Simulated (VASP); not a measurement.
# SmO3 (P4/mmm) in VASP: single point with PBE

Aim: the single point of SmO3 with PBE.

Program: VASP 6.6.1. These are calculated values, not measurements. Logs are shortened: lines on timing, memory, paths and dates and some standing lists are left out, and cuts for length are marked.

## (1) The cell of the first run

The structure is tetragonal, space group P4/mmm (No. 123). The conventional cell has a = 3.525 Å, b = 3.525 Å, c = 4.440 Å, α = 90.00°, β = 90.00°, γ = 90.00°. Sm (site symmetry 4/mmm) has 10 O at 2.22 to 2.60 Å within 2.9 Å. O (site symmetry 4mm) has 1 O at 1.48 Å within 2.0 Å. O (site symmetry 4/mmm) has 2 Sm at 2.22 Å and 8 O at 2.90 Å within 2.9 Å.

The cell was generated, and may not be a known phase.

## (2) Single point, PBE

File INCAR:

```
PREC     = Accurate       # precision mode
ENCUT    = 800            # plane-wave cutoff, eV
EDIFF    = 1E-6           # SCF threshold, eV
ISMEAR   = 0              # smearing method
SIGMA    = 0.1            # smearing width, eV
LREAL    = False          # projectors in reciprocal space
LASPH    = True           # aspherical terms in the spheres
NELM     = 300            # most SCF steps
ALGO     = All            # electronic algorithm
ISIF     = 2              # what is computed and relaxed
LWAVE    = False          # write WAVECAR
LCHARG   = True           # write CHGCAR
GGA      = PE             # functional
LVHAR    = True         
NBANDS   = 25             # bands
GGA_COMPAT= False        
LMAXMIX  = 6              # l up to which the mixer works
ISEARCH  = 1            
KPAR     = 4
```

File KPOINTS:

```
Automatic mesh
0
Gamma
  14 14 10
```

File POSCAR:

```
SmO3
1.0
    3.5249766880      0.0000000000      0.0000000000
    0.0000000000      3.5249766880      0.0000000000
    0.0000000000      0.0000000000      4.4397920256
Sm O
1 3
Direct
    0.0000000000      0.0000000000      0.0000000000
    0.5000000000      0.5000000000      0.8335049800
    0.0000000000      0.0000000000      0.5000000000
    0.5000000000      0.5000000000      0.1664950200
```

Potentials or basis: VASP PAW PBE potentials, release 64 (Sm, O).

On the command line:

```
$ cat potpaw_PBE.64/Sm/POTCAR potpaw_PBE.64/O/POTCAR > POTCAR
$ mpirun -np 4 vasp_std > vasp.out
```

OUTCAR:

```text
PREC = Accurate
   ENCUT = 800
   EDIFF = 1E-6
   ISMEAR = 0
   LREAL = False
   LASPH = True
   NELM = 300
   ISIF = 2
   GGA = PE

 ion  position               nearest neighbor table
   1  0.000  0.000  0.000-   3 2.22   3 2.22   4 2.60   2 2.60   2 2.60   4 2.60   2 2.60   4 2.60
                             2 2.60   4 2.60
   2  0.500  0.500  0.834-   4 1.48   1 2.60   1 2.60   1 2.60   1 2.60
   3  0.000  0.000  0.500-   1 2.22   1 2.22
   4  0.500  0.500  0.166-   2 1.48   1 2.60   1 2.60   1 2.60   1 2.60

  LATTYP: Found a simple tetragonal cell.
 ALAT       =     3.5249766880
 C/A-ratio  =     1.2595237979

  Lattice vectors:

 A1 = (   3.5249766880,   0.0000000000,   0.0000000000)
 A2 = (   0.0000000000,   3.5249766880,   0.0000000000)
 A3 = (   0.0000000000,   0.0000000000,   4.4397920256)

Analysis of symmetry for initial positions (statically):
=====================================================================
 Subroutine PRICEL returns:
 Original cell was already a primitive cell.

 Routine SETGRP: Setting up the symmetry group for a
 simple tetragonal supercell.

 Subroutine GETGRP returns: Found 16 space group operations
 (whereof 16 operations were pure point group operations)
 out of a pool of 16 trial point group operations.

The static configuration has the point symmetry D_4h.

Analysis of symmetry for dynamics (positions and initial velocities):
=====================================================================
 Subroutine PRICEL returns:
 Original cell was already a primitive cell.

 Routine SETGRP: Setting up the symmetry group for a
 simple tetragonal supercell.

 Subroutine GETGRP returns: Found 16 space group operations
 (whereof 16 operations were pure point group operations)
 out of a pool of 16 trial point group operations.

The dynamic configuration has the point symmetry D_4h.

 Subroutine INISYM returns: Found 16 space group operations
 (whereof 16 operations are pure point group operations),
 and found     1 'primitive' translations

----------------------------------------------------------------------------------------

                                     Primitive cell

  volume of cell :      55.1665

  direct lattice vectors                    reciprocal lattice vectors
     3.524976688  0.000000000  0.000000000     0.283689819  0.000000000  0.000000000
     0.000000000  3.524976688  0.000000000     0.000000000  0.283689819  0.000000000
     0.000000000  0.000000000  4.439792026     0.000000000  0.000000000  0.225235776

[... 88 lines left out ...]
   LREAL  =      F    real-space projection
   EDIFFG = 0.1E-04   stopping-criterion for IOM
   NSW    =      0    number of steps for IOM
   IBRION =     -1    ionic relax: 0-MD 1-quasi-New 2-CG
   NFREE  =      0    steps in history (QN), initial steepest desc. (CG)
   ISIF   =      2    stress and relaxation
   ISYM   =      2    0-nonsym 1-usesym 2-fastsym
   POTIM  = 0.5000    time-step for ionic-motion
   TEBEG  =    0.0;   TEEND  =   0.0 temperature during run
   PSTRESS=    0.0 pullay stress
   NELECT =      34.0000    total number of electrons
   NUPDOWN=      -1.0000    fix difference up-down
   EMIN   =  10.00;   EMAX   =-10.00  energy-range for DOS
   EFERMI =   0.00;   METHOD = LEGACY
   ISMEAR =     0;   SIGMA  =   0.10  broadening in eV -4-tet -1-fermi 0-gaus
   EFERMI_NEDOS =   21; number of points for ismear=-14 and -15
   IALGO  =     58    algorithm
   IMIX   =      4    mixing-type and parameters
     AMIX     =   0.40;   BMIX     =  1.00
     AMIX_MAG =   1.60;   BMIX_MAG =  1.00
  volume/ion in A,a.u.               =      13.79        93.07
  Fermi-wavevector in a.u.,A,eV,Ry     =   1.393187  2.632742 26.408502  1.940970
  Thomas-Fermi vector in A             =   2.516857
   LORBIT       =      0    0 simple, 1 ext, 2 COOP (PROOUT), +10 PAW based schemes
   GGA     = PE    functional components
   LHFCALC =     F    Hartree Fock is set to
   AEXX    =    0.0000 exact exchange contribution
   IVDW    =     0    specifies the selected vdW correction
   LEPSILON=     F    determine dielectric tensor
   LRPA    =     F    only Hartree local field effects (RPA)
 non-spin polarized calculation
 Gauss-broadening in eV      SIGMA  =   0.10
  energy-cutoff  :      800.00
  volume of cell :       55.17
 maximum number of plane-waves:      2876
 NGX is ok and might be reduce to    36

 number of electron      33.9999994 magnetization

 Free energy of the ion-electron system (eV)
  ---------------------------------------------------
  ext. energy  EPLUGINS =         0.00000000
  ---------------------------------------------------
  free energy    TOTEN  =       -26.30622813 eV

  energy without entropy =      -26.13828366  energy(sigma->0) =      -26.22225590

 E-fermi :   1.8928     XC(G=0): -10.4283

 val. band max:        1.8936363794   @ k =   0.3571   0.0714   0.3000
 cond. band min:       1.8942441748   @ k =   0.1429   0.1429   0.3000
 fundamental gap:      0.0006077955
 Fermi energy:         1.8927943946

 k-point     1 :       0.0000    0.0000    0.0000
  band No.  band energies     occupation
      1     -37.1693      2.00000
      2     -20.3185      2.00000
      3     -16.9995      2.00000
      4     -16.5559      2.00000
      5     -16.5559      2.00000
      6     -14.5489      2.00000
[... 661 lines left out ...]
     24       6.9354      0.00000
     25       7.7384      0.00000

 [... further k-points ...]

------------------------ aborting loop because EDIFF is reached ----------------------------------------

  FORCE on cell =-STRESS in cart. coord.  units (eV):
  Direction    XX          YY          ZZ          XY          YZ          ZX
  --------------------------------------------------------------------------------------
  -------------------------------------------------------------------------------------
  Total       -1.2475156     -1.2475156     -7.2292074      0.0000000     -0.0000000      0.0000000
  in kB      -36.2310950    -36.2310950   -209.9549626      0.0000000     -0.0000000      0.0000000
  external PRESSURE =     -94.1390508 kB  Pullay stress =       0.0000000 kB

 VOLUME and BASIS-vectors are now :
 -----------------------------------------------------------------------------
  energy-cutoff  :      800.00
  volume of cell :       55.17
      direct lattice vectors                 reciprocal lattice vectors
     3.524976688  0.000000000  0.000000000     0.283689819  0.000000000  0.000000000
     0.000000000  3.524976688  0.000000000     0.000000000  0.283689819  0.000000000
     0.000000000  0.000000000  4.439792026     0.000000000  0.000000000  0.225235776

 POSITION                                       TOTAL-FORCE (eV/Angst)
 -----------------------------------------------------------------------------------
      0.00000      0.00000      0.00000        -0.000000      0.000000      0.000000
      1.76249      1.76249      3.70059         0.000000      0.000000      0.410775
      0.00000      0.00000      2.21990        -0.000000      0.000000      0.000000
      1.76249      1.76249      0.73920        -0.000000     -0.000000     -0.410775
 -----------------------------------------------------------------------------------
    total drift:                                0.000000      0.000000      0.000000

  FREE ENERGIE OF THE ION-ELECTRON SYSTEM (eV)
  ---------------------------------------------------
  free  energy   TOTEN  =       -26.3062281323 eV

  energy  without entropy=      -26.1382850650  energy(sigma->0) =      -26.22225660
```

Wall time 6.9 min (4 MPI ranks of Intel Xeon 6975P-C (Granite Rapids), shared host); peak memory 1.1 GiB.

Results:

```
Free energy            : -26.3062 eV
Pressure               : -9.4 GPa
Largest force          : 0.411 eV/Å
Band gap on the k mesh : zero (bands 17 and 18 overlap by 0.21 eV)
```

Forces on the atoms (eV/Å):
```
Sm   0.000  0.000  0.000
O    0.000  0.000  0.411
O    0.000  0.000  0.000
O    0.000  0.000 -0.411
```

Levels at points of the mesh, in eV from the Fermi level:
| k point | band 14 | band 15 | band 16 | band 17 | band 18 | band 19 | band 20 | band 21 |
| --- | --- | --- | --- | --- | --- | --- | --- | --- |
| (0.00, 0.00, 0.00) | -1.27 | -1.27 | -0.11 | 0.03 | 0.25 | 0.25 | 0.41 | 0.41 |
| (0.50, 0.00, 0.00) | -1.41 | -1.22 | -0.08 | 0.04 | 0.07 | 0.22 | 0.40 | 0.48 |
| (0.50, 0.50, 0.00) | -1.71 | -1.51 | -0.01 | -0.01 | 0.03 | 0.05 | 0.33 | 0.33 |
| (0.00, 0.00, 0.50) | -0.25 | -0.25 | -0.12 | -0.10 | -0.10 | 0.02 | 0.03 | 0.25 |
| (0.50, 0.00, 0.50) | -1.54 | -1.29 | -0.13 | -0.12 | -0.08 | 0.01 | 0.12 | 0.31 |
| (0.50, 0.50, 0.50) | -0.24 | -0.24 | -0.14 | -0.14 | 0.00 | 0.00 | 0.03 | 0.05 |

Caveat: the stress differs along the axes, from -21 to -4 GPa; spin-orbit coupling is left out, which moves the levels of the heavy elements; the run has no spin polarisation; semilocal functionals describe open f shells poorly, which spoils levels, moments and volumes. Spin polarisation is off, so any magnetic state and its effect on volume and gap are missing.
